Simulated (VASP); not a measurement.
# Al (P6_3/mmc) in VASP: a series of runs

The runs below take Al through single point, with PBEsol.

Program: VASP 6.6.1. These are calculated values, not measurements. Logs are shortened: lines on timing, memory, paths and dates and some standing lists are left out, and cuts for length are marked.

**1. The cell of the first run**

Symmetry: P6_3/mmc, No. 194, hexagonal system. Conventional cell: a = 2.812 Å, b = 2.812 Å, c = 4.867 Å, α = 90.00°, β = 90.00°, γ = 120.00°. Within 3.7 Å of Al (site symmetry -6m2) lie 12 Al at 2.81 to 2.93 Å.

This isn't the form of Al at room conditions, which is fcc.

**2. Single point, PBEsol**

INCAR

```
  PREC = Accurate
  ENCUT = 500
  EDIFF = 1E-6
  ISMEAR = -1
  SIGMA = 0.1
  LREAL = F
  LASPH = T
  NELM = 120
  ALGO = Normal
  ISIF = 2
  LWAVE = F
  LCHARG = F
  GGA = PS
  NBANDS = 14
  GGA_COMPAT = F
```

KPOINTS

```
Automatic mesh
0
Gamma
  8 4 4
```

POSCAR

```
Al
1.0
    2.8124550000      0.0000002887      0.0000000000
   -2.8124555000      4.8713157113      0.0000000000
    0.0000000000      0.0000000000      4.8668500000
Al
4
Direct
    0.6666666667      0.1666666667      0.7500000000
    0.3333333333      0.3333333333      0.2500000000
    0.6666666667      0.6666666667      0.7500000000
    0.3333333333      0.8333333333      0.2500000000
```

Potentials or basis: VASP PAW PBE potentials, release 64 (Al).

Started as:

```
cat potpaw_PBE.64/Al/POTCAR > POTCAR
mpirun -np 1 vasp_std > vasp.out
```

OUTCAR:

```text
PREC = Accurate
   ENCUT = 500
   EDIFF = 1E-6
   ISMEAR = -1
   LREAL = F
   LASPH = T
   NELM = 120
   ISIF = 2
   GGA = PS

 ion  position               nearest neighbor table
   1  0.667  0.167  0.750-   3 2.81   3 2.81   3 2.81   3 2.81   2 2.93   2 2.93   2 2.93   2 2.93
                             4 2.93   4 2.93
   2  0.333  0.333  0.250-   4 2.81   4 2.81   4 2.81   4 2.81   1 2.93   1 2.93   1 2.93   1 2.93
                             3 2.93   3 2.93
   3  0.667  0.667  0.750-   1 2.81   1 2.81   1 2.81   1 2.81   4 2.93   4 2.93   4 2.93   4 2.93
                             2 2.93   2 2.93
   4  0.333  0.833  0.250-   2 2.81   2 2.81   2 2.81   2 2.81   3 2.93   3 2.93   3 2.93   3 2.93
                             1 2.93   1 2.93

  LATTYP: Found a simple orthorhombic cell.
 ALAT       =     2.8124550000
 B/A-ratio  =     1.7304632430
 C/A-ratio  =     1.7320511795

  Lattice vectors:

 A1 = (  -2.8124550000,  -0.0000002887,   0.0000000000)
 A2 = (   0.0000000000,   0.0000000000,   4.8668500000)
 A3 = (  -0.0000005000,   4.8713160000,   0.0000000000)

Analysis of symmetry for initial positions (statically):
=====================================================================
 Subroutine PRICEL returns following result:

  LATTYP: Found a hexagonal cell.
 ALAT       =     2.8124550000
 C/A-ratio  =     1.7304632430

  Lattice vectors:

 A1 = (   2.8124550000,   0.0000002887,   0.0000000000)
 A2 = (  -1.4062277500,   2.4356578556,   0.0000000000)
 A3 = (   0.0000000000,   0.0000000000,   4.8668500000)

   2 primitive cells build up your supercell.

 Routine SETGRP: Setting up the symmetry group for a
 simple orthorhombic supercell.

 Subroutine GETGRP returns: Found  8 space group operations
 (whereof  4 operations were pure point group operations)
 out of a pool of  8 trial point group operations.

The static configuration has the point symmetry C_2h.
 The point group associated with its full space group is D_2h.

Analysis of symmetry for dynamics (positions and initial velocities):
=====================================================================
 Subroutine PRICEL returns following result:

  LATTYP: Found a hexagonal cell.
 ALAT       =     2.8124550000
 C/A-ratio  =     1.7304632430

  Lattice vectors:

 A1 = (   2.8124550000,   0.0000002887,   0.0000000000)
 A2 = (  -1.4062277500,   2.4356578556,   0.0000000000)
 A3 = (   0.0000000000,   0.0000000000,   4.8668500000)

   2 primitive cells build up your supercell.

 Routine SETGRP: Setting up the symmetry group for a
 simple orthorhombic supercell.

 Subroutine GETGRP returns: Found  8 space group operations
 (whereof  4 operations were pure point group operations)
 out of a pool of  8 trial point group operations.

The dynamic configuration has the point symmetry C_2h.
 The point group associated with its full space group is D_2h.

 Subroutine INISYM returns: Found  8 space group operations
 (whereof  4 operations are pure point group operations),
 and found     2 'primitive' translations

----------------------------------------------------------------------------------------

                                     Primitive cell

  volume of cell :      33.3388

  direct lattice vectors                    reciprocal lattice vectors
     2.812455000  0.000000289  0.000000000     0.355561223  0.205283373  0.000000000
    -1.406227750  2.435657856  0.000000000    -0.000000042  0.410566672  0.000000000
     0.000000000  0.000000000  4.866850000     0.000000000  0.000000000  0.205471712

  length of vectors
     2.812455000  2.812455453  4.866850000     0.410566738  0.410566672  0.205471712

  position of ions in fractional coordinates (direct lattice)
     0.666666667  0.333333333  0.750000000
     0.333333333  0.666666667  0.250000000

  ion indices of the primitive-cell ions
   primitive index   ion index
                 1           1
                 2           2

----------------------------------------------------------------------------------------

 KPOINTS: Automatic mesh

Automatic generation of k-mesh.
 Grid dimensions read from file:
 generate k-points for:    8    4    4

 Generating k-lattice:

  Cartesian coordinates                     Fractional coordinates (reciprocal lattice)
     0.044445153  0.025660422  0.000000000     0.125000000 -0.000000000  0.000000000
    -0.000000005  0.051320834  0.000000000     0.000000000  0.250000000  0.000000000
     0.000000000  0.000000000  0.051367928     0.000000000  0.000000000  0.250000000

  Length of vectors
     0.051320842  0.051320834  0.051367928

  Shift w.r.t. Gamma in fractional coordinates (k-lattice)
     0.000000000  0.000000000  0.000000000

 Subroutine IBZKPT returns following result:
 ===========================================

 Found     39 irreducible k-points:

 Following reciprocal coordinates:
            Coordinates               Weight
  0.000000  0.000000  0.000000      1.000000
  0.125000  0.000000  0.000000      4.000000
  0.250000  0.000000  0.000000      4.000000
  0.375000  0.000000  0.000000      4.000000
  0.500000  0.000000  0.000000      1.000000
 -0.000000  0.250000  0.000000      2.000000
[... 16 lines left out ...]
 -0.375000  0.250000  0.250000      8.000000
 -0.250000  0.250000  0.250000      4.000000
 [... further k-points ...]
   k-points           NKPTS =     39   k-points in BZ     NKDIM =     39   number of bands    NBANDS=     14
   number of dos      NEDOS =    301   number of ions     NIONS =      4
   total plane-waves  NPLWV =  36288
   dimension x,y,z NGX =    24 NGY =   42 NGZ =   36
   dimension x,y,z NGXF=    48 NGYF=   84 NGZF=   72
   ions per type =               4
   NGX,Y,Z   is equivalent  to a cutoff of  14.19, 12.41, 12.30 a.u.
   NGXF,Y,Z  is equivalent  to a cutoff of  28.37, 24.83, 24.59 a.u.
 SYSTEM =  unknown system
   PREC   = accura    normal or accurate (medium, high low for compatibility)
   ISTART =      0    job   : 0-new  1-cont  2-samecut
   ICHARG =      2    charge: 1-file 2-atom 10-const
   ISPIN  =      1    spin polarized calculation?
   LNONCOLLINEAR =      F non collinear calculations
   LSORBIT =      F    spin-orbit coupling
   LASPH  =      T    aspherical Exc in radial PAW
   ENCUT  =  500.0 eV  36.75 Ry    6.06 a.u.   5.13 10.26  8.87*2*pi/ulx,y,z
   NELM   =    120;   NELMIN=  2; NELMDL= -5     # of ELM steps
   EDIFF  = 0.1E-05   stopping-criterion for ELM
   LREAL  =      F    real-space projection
   EDIFFG = 0.1E-04   stopping-criterion for IOM
   NSW    =      0    number of steps for IOM
   IBRION =     -1    ionic relax: 0-MD 1-quasi-New 2-CG
   NFREE  =      0    steps in history (QN), initial steepest desc. (CG)
   ISIF   =      2    stress and relaxation
   ISYM   =      2    0-nonsym 1-usesym 2-fastsym
   POTIM  = 0.5000    time-step for ionic-motion
   TEBEG  =    0.0;   TEEND  =   0.0 temperature during run
   PSTRESS=    0.0 pullay stress
   NELECT =      12.0000    total number of electrons
   NUPDOWN=      -1.0000    fix difference up-down
   EMIN   =  10.00;   EMAX   =-10.00  energy-range for DOS
   EFERMI =   0.00;   METHOD = LEGACY
   ISMEAR =    -1;   SIGMA  =   0.10  broadening in eV -4-tet -1-fermi 0-gaus
   EFERMI_NEDOS =   21; number of points for ismear=-14 and -15
   IALGO  =     38    algorithm
   IMIX   =      4    mixing-type and parameters
     AMIX     =   0.40;   BMIX     =  1.00
     AMIX_MAG =   1.60;   BMIX_MAG =  1.00
  volume/ion in A,a.u.               =      16.67       112.49
  Fermi-wavevector in a.u.,A,eV,Ry     =   0.924291  1.746656 11.623641  0.854313
  Thomas-Fermi vector in A             =   2.050021
   LORBIT       =      0    0 simple, 1 ext, 2 COOP (PROOUT), +10 PAW based schemes
   GGA     = PS    functional components
   LHFCALC =     F    Hartree Fock is set to
   AEXX    =    0.0000 exact exchange contribution
   IVDW    =     0    specifies the selected vdW correction
   LEPSILON=     F    determine dielectric tensor
   LRPA    =     F    only Hartree local field effects (RPA)
 non-spin polarized calculation
  energy-cutoff  :      500.00
  volume of cell :       66.68
 maximum number of plane-waves:      1714
 NGX is ok and might be reduce to    24

 number of electron      12.0000000 magnetization

 Free energy of the ion-electron system (eV)
  ---------------------------------------------------
  ext. energy  EPLUGINS =         0.00000000
  ---------------------------------------------------
  free energy    TOTEN  =       -16.09424132 eV

  energy without entropy =      -16.00453206  energy(sigma->0) =      -16.04938669

 E-fermi :   7.7840     XC(G=0): -10.2198

 val. band max:        7.7235540682   @ k =   0.2500   0.0000   0.2500
 cond. band min:       7.9576421105   @ k =  -0.3750   0.2500   0.2500
 fundamental gap:      0.2340880422
 Fermi energy:         7.7840399417

 k-point     1 :       0.0000    0.0000    0.0000
  band No.  band energies     occupation
      1      -3.2213      2.00000
      2       2.7830      2.00000
      3       2.8173      2.00000
      4       2.9173      2.00000
      5       3.0087      2.00000
      6       8.4499      0.00256
      7       8.4528      0.00249
      8       9.1774      0.00000
      9       9.2791      0.00000
     10      14.0786      0.00000
     11      15.6209      0.00000
     12      18.9769      0.00000
     13      19.1764      0.00000
     14      19.2560      0.00000

 k-point     2 :       0.1250    0.0000    0.0000
  band No.  band energies     occupation
      1      -2.8320      2.00000
      2       1.7509      2.00000
      3       3.1639      2.00000
      4       3.3724      2.00000
      5       4.6789      2.00000
      6       7.6994      1.39979
      7       7.7063      1.37004
      8      10.0450      0.00000
      9      10.7361      0.00000
     10      11.5222      0.00000
     11      14.8785      0.00000
     12      16.3714      0.00000
     13      16.6495      0.00000
     14      17.0461      0.00000
[... 343 lines left out ...]
      1      -0.1375      2.00000
      2       2.8794      2.00000
      3       4.2886      2.00000
      4       4.3690      2.00000
      5       6.8179      1.99987
      6       7.3839      1.96407
      7       7.9576      0.29964
      8       8.3812      0.00509
      9       9.1788      0.00000
     10      10.2428      0.00000
     11      11.3032      0.00000
     12      12.2985      0.00000
     13      13.3717      0.00000
     14      13.5167      0.00000

 k-point    24 :      -0.2500    0.2500    0.2500
  band No.  band energies     occupation
      1      -1.6703      2.00000
      2       1.3847      2.00000
      3       4.2886      2.00000
      4       4.3690      2.00000
      5       6.8179      1.99987
      6       7.3051      1.98350
      7       7.3839      1.96407
      8       7.9576      0.29964
      9      10.2428      0.00000
     10      12.9848      0.00000
     11      13.2010      0.00000
     12      13.3717      0.00000
     13      13.5167      0.00000
     14      15.4811      0.00000

 [... further k-points ...]
[... 5 lines left out ...]
  --------------------------------------------------------------------------------------
  -------------------------------------------------------------------------------------
  Total       -1.0907517     -1.0907337      0.2086451     -0.0000000     -0.0000000      0.0000000
  in kB      -26.2093730    -26.2089406      5.0134748     -0.0000000     -0.0000000      0.0000000
  external PRESSURE =     -15.8016130 kB  Pullay stress =       0.0000000 kB

 VOLUME and BASIS-vectors are now :
 -----------------------------------------------------------------------------
  energy-cutoff  :      500.00
  volume of cell :       66.68
      direct lattice vectors                 reciprocal lattice vectors
     2.812455000  0.000000289  0.000000000     0.355561223  0.205283373  0.000000000
    -2.812455500  4.871315711  0.000000000    -0.000000021  0.205283336  0.000000000
     0.000000000  0.000000000  4.866850000     0.000000000  0.000000000  0.205471712

 POSITION                                       TOTAL-FORCE (eV/Angst)
 -----------------------------------------------------------------------------------
      1.40623      0.81189      3.65014        -0.000000      0.000000     -0.000000
     -0.00000      1.62377      1.21671         0.000000     -0.000000     -0.000000
     -0.00000      3.24754      3.65014        -0.000000      0.000000      0.000000
     -1.40623      4.05943      1.21671         0.000000     -0.000000     -0.000000
 -----------------------------------------------------------------------------------
    total drift:                               -0.000000     -0.000000      0.000000

  FREE ENERGIE OF THE ION-ELECTRON SYSTEM (eV)
  ---------------------------------------------------
  free  energy   TOTEN  =       -16.0942413157 eV

  energy  without entropy=      -16.0045320567  energy(sigma->0) =      -16.04938669
```

Run time: 32 s. Hardware: 1 thread of Intel Xeon 8259CL, shared host; peak memory 0.18 GiB.

Results:

| Property | Result |
| --- | --- |
| Free energy | -16.0942 eV |
| Pressure | -1.6 GPa |
| Band gap on the k mesh | zero (bands 6 and 7 overlap by 6.36 eV) |

Levels at points of the mesh, in eV from the Fermi level:
| k point | band 2 | band 3 | band 4 | band 5 | band 6 | band 7 | band 8 | band 9 | band 10 | band 11 |
| --- | --- | --- | --- | --- | --- | --- | --- | --- | --- | --- |
| (0.00, 0.00, 0.00) | -5.00 | -4.97 | -4.87 | -4.78 | 0.67 | 0.67 | 1.39 | 1.50 | 6.29 | 7.84 |
| (0.50, 0.00, 0.00) | -4.97 | -4.87 | -4.87 | 0.67 | 0.67 | 0.67 | 0.67 | 1.39 | 1.39 | 1.50 |
| (0.00, 0.50, 0.00) | -9.46 | -3.50 | -3.50 | -3.32 | -3.32 | 2.55 | 2.55 | 7.61 | 7.61 | 7.62 |
| (0.50, 0.50, 0.00) | -6.41 | -1.23 | -1.23 | -0.47 | -0.47 | -0.42 | -0.42 | 0.38 | 0.38 | 4.96 |
| (0.00, 0.00, 0.50) | -9.45 | -3.75 | -3.75 | -3.03 | -3.03 | 2.44 | 2.44 | 7.47 | 7.47 | 7.62 |
| (0.50, 0.00, 0.50) | -3.75 | -3.75 | -3.75 | -3.03 | -3.03 | -3.03 | -3.03 | 7.47 | 7.47 | 7.47 |
| (0.00, 0.50, 0.50) | -7.92 | -7.92 | -7.92 | 3.33 | 3.33 | 3.33 | 3.33 | 4.50 | 4.50 | 4.50 |
| (0.50, 0.50, 0.50) | -4.91 | -4.91 | -4.91 | 0.64 | 0.64 | 0.64 | 0.64 | 1.44 | 1.44 | 1.44 |

Caveat: the PAW data sets were made with another functional, which shifts forces and pressure a little.

(Part 1 of 2 ends here.)

The gap in the log of VASP goes by the Fermi energy; the results here count the filled bands.